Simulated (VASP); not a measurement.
# Si6O11 (a cell with a defect) in VASP: a series of runs, part 2 of 2

VASP 6.6.1.

### Step 3. Single point, PBE

INCAR

```
SYSTEM = Si6O11
PREC = Accurate ; ENCUT = 520
EDIFF = 1E-7 ; ISMEAR = 0
SIGMA = 0.05 ; LREAL = Auto
LASPH = .True. ; NELM = 60
ALGO = Normal ; ISIF = 2
LWAVE = .False. ; LCHARG = .True.
GGA = PE ; LELF = .True.
LVHAR = .True. ; NELECT = 88.0
NBANDS = 59
```

KPOINTS

```
regular mesh
0
Gamma
  4 4 2
  0 0 0
```

POSCAR

```
Si6O11
1.0
   -2.5103274377      4.3480146658      0.0000000000
    0.0000000000      0.0000000000      5.5092660079
    7.5309823132      4.3480146658      0.0000000000
Si O
6 11
Direct
    0.7617495765      0.3333333333      0.2382504235
    0.2617495765      0.3333333333      0.7382504235
    0.9765008470      0.6666666667      0.5000000000
    0.4765008470      0.6666666667      0.0000000000
    0.2617495765      0.0000000000      0.2617495765
    0.7617495765      0.0000000000      0.7617495765
    0.0486521033      0.2055717715      0.2072260374
    0.5486521033      0.2055717715      0.7072260374
    0.7865130045      0.5389051049      0.3720609296
    0.2865130045      0.5389051049      0.8720609296
    0.6648348922      0.8722384382      0.9207130329
    0.2865130045      0.7944282285      0.1279390704
    0.7865130045      0.7944282285      0.6279390704
    0.6648348922      0.4610948951      0.0792869671
    0.1648348922      0.4610948951      0.5792869671
    0.2128120436     -0.0958211714      0.4047206491
    0.0486521033      0.1277615618      0.7927739626
```

Potentials or basis: VASP PAW PBE potentials, release 64 (Si, O).

Command:

```sh
$ cat potpaw_PBE.64/Si/POTCAR potpaw_PBE.64/O/POTCAR > POTCAR
$ mpirun -np 1 vasp_std > vasp.out
```

OUTCAR:

```text
SYSTEM = Si6O11
   PREC = Accurate
   ENCUT = 520
   EDIFF = 1E-7
   ISMEAR = 0
   LREAL = Auto
   LASPH = .True.
   NELM = 60
   ISIF = 2
   GGA = PE
   NELECT = 88.0

 ion  position               nearest neighbor table
   1  0.762  0.333  0.238-  14 1.63   7 1.63   9 1.63   5 3.12   5 3.12   3 3.12   4 3.12
   2  0.262  0.333  0.738-  15 1.63   8 1.63  17 1.63  10 1.63   6 3.12   6 3.12   4 3.12   3 3.12

   3  0.977  0.667  0.500-  13 1.63   9 1.63  15 1.63  16 1.95   5 3.12   6 3.12   1 3.12   2 3.12

   4  0.477  0.667  0.000-  12 1.63  10 1.63  11 1.63  14 1.63   6 3.12   5 3.12   2 3.12   1 3.12

   5  0.262  0.000  0.262-  16 1.37  12 1.63   7 1.63   3 3.12   4 3.12   1 3.12   1 3.12
   6  0.762  0.000  0.762-  11 1.63  17 1.63  13 1.63   8 1.63   4 3.12   3 3.12   2 3.12   2 3.12

   7  0.049  0.206  0.207-   1 1.63   5 1.63
   8  0.549  0.206  0.707-   2 1.63   6 1.63
   9  0.787  0.539  0.372-   3 1.63   1 1.63
  10  0.287  0.539  0.872-   4 1.63   2 1.63
  11  0.665  0.872  0.921-   6 1.63   4 1.63
  12  0.287  0.794  0.128-   4 1.63   5 1.63
  13  0.787  0.794  0.628-   3 1.63   6 1.63
  14  0.665  0.461  0.079-   1 1.63   4 1.63
  15  0.165  0.461  0.579-   2 1.63   3 1.63
[... 222 lines left out ...]
  band No.  band energies     occupation
      1     -19.1310      2.00000
      2     -18.3550      2.00000
      3     -18.1728      2.00000
      4     -18.1367      2.00000
      5     -17.8044      2.00000
      6     -17.3990      2.00000
[... 1169 lines left out ...]
     55      10.4528      0.00000
     56      10.5894      0.00000
 [bands above 56 left out]

------------------------ aborting loop because EDIFF is reached ----------------------------------------

  FORCE on cell =-STRESS in cart. coord.  units (eV):
  Direction    XX          YY          ZZ          XY          YZ          ZX
  --------------------------------------------------------------------------------------
  -------------------------------------------------------------------------------------
  Total       -3.6131991    -15.4886864    -16.7708045      7.9432937     -6.3202229     -2.5016242
  in kB      -24.0672998   -103.1691996   -111.7093105     52.9097970    -42.0986209    -16.6631667
  external PRESSURE =     -79.6486033 kB  Pullay stress =       0.0000000 kB

 VOLUME and BASIS-vectors are now :
 -----------------------------------------------------------------------------
  energy-cutoff  :      520.00
  volume of cell :      240.53
      direct lattice vectors                 reciprocal lattice vectors
    -2.510327438  4.348014666  0.000000000    -0.099588602  0.172492518  0.000000000
     0.000000000  0.000000000  5.509266008     0.000000000  0.000000000  0.181512383
     7.530982313  4.348014666  0.000000000     0.099588602  0.057497506  0.000000000

 POSITION                                       TOTAL-FORCE (eV/Angst)
 -----------------------------------------------------------------------------------
     -0.11798      4.34801      1.83642        -1.689960      1.019344      2.414066
      4.90267      4.34801      1.83642         0.141937      0.000666      0.108852
      1.31415      6.41985      3.67284         0.275755      2.009637      0.547977
     -1.19617      2.07183      3.67284        -1.185020     -1.181670      0.541685
      1.31415      2.27618      0.00000       -11.852972     -6.162769      3.721639
      3.82448      6.62420      0.00000         0.083603      0.202918      0.194962
[... 9 lines left out ...]
      2.51372      2.68504      4.98136        14.914375      3.859191     -7.368039
      5.84823      3.65853      0.70387        -0.026356      0.062882      0.019693
 -----------------------------------------------------------------------------------
    total drift:                                0.005884     -0.009528     -0.002940

  FREE ENERGIE OF THE ION-ELECTRON SYSTEM (eV)
  ---------------------------------------------------
  free  energy   TOTEN  =      -131.5884615208 eV

  energy  without entropy=     -131.5760883372  energy(sigma->0) =     -131.58227493
```

OSZICAR:

```text
N       E                     dE             d eps       ncg     rms          rms(c)
DAV:   1     0.546807264127E+03    0.54681E+03   -0.45211E+04  2376   0.136E+03
[... 15 lines left out ...]
DAV:  17    -0.131588458530E+03    0.60415E-04   -0.83748E-04  2824   0.931E-02    0.228E-02
DAV:  18    -0.131588461292E+03   -0.27618E-05   -0.71620E-05  2800   0.362E-02    0.184E-02
DAV:  19    -0.131588463438E+03   -0.21465E-05   -0.55205E-06  2840   0.870E-03    0.160E-02
DAV:  20    -0.131588461762E+03    0.16765E-05   -0.74153E-06  2576   0.111E-02    0.606E-03
DAV:  21    -0.131588461574E+03    0.18777E-06   -0.14045E-06  2960   0.473E-03    0.284E-03
DAV:  22    -0.131588461509E+03    0.64768E-07   -0.10526E-06  2016   0.293E-03    0.964E-04
DAV:  23    -0.131588461521E+03   -0.11729E-07   -0.11689E-07  1688   0.129E-03
   1 F= -.13158846E+03 E0= -.13158227E+03  d E =-.123732E-01
```

stdout:

```text
POSCAR found type information on POSCAR SiO
 POSCAR found :  2 types and      17 ions
 scaLAPACK will be used
 LDA part: xc-table for (Slater+PW92), standard interpolation
 POSCAR, INCAR and KPOINTS ok, starting setup
 FFT: planning ... GRIDC
 FFT: planning ... GRID_SOFT
 FFT: planning ... GRID
 WAVECAR not read
 entering main loop
 the old and the new charge density differ
 old charge density:    90.00000 new   88.00000
    0.343E+01
```

It took 19 min on 1 thread of Intel Xeon 8259CL, shared host; peak memory 0.4 GiB.

What came out:

- Free energy: -131.5885 eV
- Largest force: 17.077 eV/Å

Forces in eV/Å, atoms in the order of the input:
```
Si   -1.690   1.019   2.414
Si    0.142   0.001   0.109
Si    0.276   2.010   0.548
Si   -1.185  -1.182   0.542
Si  -11.853  -6.163   3.722
Si    0.084   0.203   0.195
O     0.009  -0.284   0.094
O    -0.104   0.038  -0.102
O    -0.308  -0.634  -0.241
O     0.266   0.233   0.094
O     0.482   0.140  -0.339
O     0.088   0.645   0.942
O    -1.217  -0.057  -0.021
O     0.806   0.731  -1.351
O    -0.683  -0.622   0.742
O    14.914   3.859  -7.368
O    -0.026   0.063   0.020
```

Levels at points of the mesh, in eV from the Fermi level:
```tsv
k point	band 41	band 42	band 43	band 44	band 45	band 46	band 47	band 48
(0.00, 0.00, 0.00)	-0.77	-0.55	-0.41	-0.15	-0.02	5.10	5.88	6.82
(0.50, 0.00, 0.00)	-0.71	-0.62	-0.09	-0.04	0.73	3.58	6.75	6.88
(0.00, 0.50, 0.00)	-0.93	-0.30	-0.22	-0.04	0.05	4.38	6.71	7.48
(0.50, 0.50, 0.00)	-0.60	-0.58	-0.56	-0.45	0.53	3.98	6.20	7.05
(0.00, 0.00, 0.50)	-0.70	-0.48	-0.40	-0.17	-0.03	5.10	5.73	6.97
(0.50, 0.00, 0.50)	-0.66	-0.58	-0.10	-0.03	0.73	3.59	6.68	6.86
(0.00, 0.50, 0.50)	-0.81	-0.37	-0.26	-0.01	0.05	4.41	6.74	7.33
(0.50, 0.50, 0.50)	-0.60	-0.59	-0.42	-0.36	0.49	3.98	6.26	7.02
```

Caveat: the k points lie up to 0.36 Å⁻¹ apart; the cell carries a net charge on a neutralising background, which shifts energy and pressure; the cell differs from its parent crystal (atoms taken out, atom 16 moved 0.875 of the way to it and +0.000 Å across, host rigid); the cell is charged against a uniform background, so pressure and absolute levels hang on convention.

### Step 4. Single point, PBE

INCAR

```
PREC = Accurate
ENCUT = 520
EDIFF = 1E-6
ISMEAR = 0
SIGMA = 0.05
LREAL = Auto
LASPH = T
NELM = 60
ALGO = Normal
ISIF = 2
LWAVE = F
LCHARG = F
GGA = PE
NELECT = 88.0
NBANDS = 59
```

KPOINTS

```
regular mesh
0
Gamma
  4 4 2
```

POSCAR, as its differences from that of step 3:

```diff
@@ -23,3 +23,3 @@
     0.1648348922      0.4610948951      0.5792869671
-    0.2128120436     -0.0958211714      0.4047206491
+    0.0489923466     -0.1075908815      0.4106136804
     0.0486521033      0.1277615618      0.7927739626
```

Potentials or basis: VASP PAW PBE potentials, release 64 (Si, O).

Command:

```sh
$ cat potpaw_PBE.64/Si/POTCAR potpaw_PBE.64/O/POTCAR > POTCAR
$ mpirun -np 1 vasp_std > vasp.out
```

OUTCAR:

```text
PREC = Accurate
   ENCUT = 520
   EDIFF = 1E-6
   ISMEAR = 0
   LREAL = Auto
   LASPH = T
   NELM = 60
   ISIF = 2
   GGA = PE
   NELECT = 88.0

 ion  position               nearest neighbor table
   1  0.762  0.333  0.238-  14 1.63   7 1.63   9 1.63   5 3.12   5 3.12   3 3.12   4 3.12
   2  0.262  0.333  0.738-  15 1.63   8 1.63  17 1.63  10 1.63   6 3.12   6 3.12   4 3.12   3 3.12

   3  0.977  0.667  0.500-  16 1.51  13 1.63   9 1.63  15 1.63   5 3.12   6 3.12   1 3.12   2 3.12
[... 1423 lines left out ...]
  Total      -14.5555478    -16.8891767    -10.7533116      1.3872832     -1.6349465     -2.0943103
  in kB      -96.9536205   -112.4977810    -71.6271556      9.2406089    -10.8902795    -13.9500738
  external PRESSURE =     -93.6928524 kB  Pullay stress =       0.0000000 kB

 VOLUME and BASIS-vectors are now :
 -----------------------------------------------------------------------------
  energy-cutoff  :      520.00
  volume of cell :      240.53
      direct lattice vectors                 reciprocal lattice vectors
    -2.510327438  4.348014666  0.000000000    -0.099588602  0.172492518  0.000000000
     0.000000000  0.000000000  5.509266008     0.000000000  0.000000000  0.181512383
     7.530982313  4.348014666  0.000000000     0.099588602  0.057497506  0.000000000

 POSITION                                       TOTAL-FORCE (eV/Angst)
 -----------------------------------------------------------------------------------
     -0.11798      4.34801      1.83642        -0.978326      1.004121      2.194871
      4.90267      4.34801      1.83642         0.151752     -0.010551      0.100301
      1.31415      6.41985      3.67284         3.934527      0.487028     -4.147662
     -1.19617      2.07183      3.67284        -1.404322     -0.694088      0.047968
      1.31415      2.27618      0.00000         2.496595     -2.637971     -1.490124
      3.82448      6.62420      0.00000        -0.043251      0.098633     -0.077180
[... 9 lines left out ...]
      2.96934      1.99837      4.91652        -6.386844      2.365228      5.128138
      5.84823      3.65853      0.70387        -0.031834      0.080906      0.036540
 -----------------------------------------------------------------------------------
    total drift:                                0.006360     -0.007967     -0.001507

  FREE ENERGIE OF THE ION-ELECTRON SYSTEM (eV)
  ---------------------------------------------------
  free  energy   TOTEN  =      -132.0559040669 eV

  energy  without entropy=     -132.0430774372  energy(sigma->0) =     -132.04949075
```

stdout:

```text
POSCAR found type information on POSCAR SiO
 POSCAR found :  2 types and      17 ions
 scaLAPACK will be used
 LDA part: xc-table for (Slater+PW92), standard interpolation
 POSCAR, INCAR and KPOINTS ok, starting setup
 FFT: planning ... GRIDC
 FFT: planning ... GRID_SOFT
 FFT: planning ... GRID
 WAVECAR not read
 entering main loop
 the old and the new charge density differ
 old charge density:    90.00000 new   88.00000
    0.337E+01
```

Run time: 15 min. Hardware: 1 thread of Intel Xeon 8259CL, shared host; peak memory 0.39 GiB.

Results:

| Property | Result |
| --- | --- |
| Free energy | -132.0559 eV |
| Largest force | 8.525 eV/Å |

Forces in eV/Å, atoms in the order of the input:
```
Si  -0.978  1.004  2.195
Si   0.152 -0.011  0.100
Si   3.935  0.487 -4.148
Si  -1.404 -0.694  0.048
Si   2.497 -2.638 -1.490
Si  -0.043  0.099 -0.077
O   -0.402 -0.083  0.274
O   -0.129 -0.010 -0.059
O   -0.180 -1.852 -1.975
O    0.281  0.231  0.157
O    0.492  0.086 -0.287
O    1.061  0.869  0.877
O    0.999 -0.106 -0.199
O    0.749  0.509 -1.181
O   -0.609 -0.337  0.599
O   -6.387  2.365  5.128
O   -0.032  0.081  0.037
```

Caveat: the k points lie up to 0.36 Å⁻¹ apart; the cell carries a net charge on a neutralising background, which shifts energy and pressure; the cell differs from its parent crystal (atoms taken out, atom 16 moved 1.125 of the way to it and -0.500 Å across, host rigid); the cell is charged against a uniform background, so pressure and absolute levels hang on convention.

### Step 5. Single point, PBE

INCAR

```
  PREC = Accurate
  ENCUT = 520
  EDIFF = 1E-6
  ISMEAR = 0
  SIGMA = 0.05
  LREAL = Auto
  LASPH = True
  NELM = 60
  ALGO = Normal
  ISIF = 2
  LWAVE = False
  LCHARG = False
  GGA = PE
  NBANDS = 59
  NELECT = 88.0
```

KPOINTS

```
Automatic mesh
0
Gamma
  4 4 2
```

POSCAR, as its differences from that of step 4:

```diff
@@ -23,3 +23,3 @@
     0.1648348922      0.4610948951      0.5792869671
-    0.0489923466     -0.1075908815      0.4106136804
+    0.1788793465     -0.0697656360      0.3916747810
     0.0486521033      0.1277615618      0.7927739626
```

Command:

```sh
$ cat potpaw_PBE.64/Si/POTCAR potpaw_PBE.64/O/POTCAR > POTCAR
$ mpirun -np 1 vasp_std > vasp.out
```

It took 15 min on 1 thread of Intel Xeon 8259CL, shared host; peak memory 0.39 GiB.

The run converged. Its results:

```
Free energy   : -128.7886 eV
Largest force : 33.711 eV/Å
```

Forces on the atoms (eV/Å):
```
Si   -2.038   1.319   2.258
Si    0.283   0.162   0.060
Si    0.587   1.404   0.688
Si   -1.217  -1.169   0.517
Si  -26.995  -7.372   7.645
Si    0.136   0.236   0.206
O    -0.553  -1.073   1.015
O    -0.122  -0.011  -0.097
O    -0.229  -0.589  -0.166
O     0.237   0.210   0.098
O     0.470   0.133  -0.340
O     0.088   0.831   0.855
O    -1.244  -0.056  -0.068
O     0.842   0.681  -1.336
O    -0.928  -0.747   1.039
O    30.761   5.986 -12.424
O    -0.080   0.057   0.049
```

Levels at points of the mesh, in eV from the Fermi level:
```tsv
k point	band 42	band 43	band 44	band 45	band 46	band 47
(0.00, 0.00, 0.00)	-0.53	-0.45	-0.13	-0.03	5.13	5.68
(0.50, 0.00, 0.00)	-0.63	-0.11	-0.04	0.74	3.65	6.41
(0.00, 0.50, 0.00)	-0.31	-0.23	-0.03	0.05	4.36	6.60
(0.50, 0.50, 0.00)	-0.58	-0.56	-0.45	0.56	4.05	5.96
(0.00, 0.00, 0.50)	-0.49	-0.43	-0.14	-0.02	5.13	5.58
(0.50, 0.00, 0.50)	-0.60	-0.11	-0.04	0.74	3.66	6.39
(0.00, 0.50, 0.50)	-0.40	-0.27	-0.01	0.06	4.40	6.54
(0.50, 0.50, 0.50)	-0.59	-0.44	-0.37	0.53	4.05	6.00
```

Caveat: the k points lie up to 0.36 Å⁻¹ apart; the cell carries a net charge on a neutralising background, which shifts energy and pressure; the cell differs from its parent crystal (atoms taken out, atom 16 moved 0.875 of the way to it and -0.250 Å across, host rigid); the cell is charged against a uniform background, so pressure and absolute levels hang on convention.
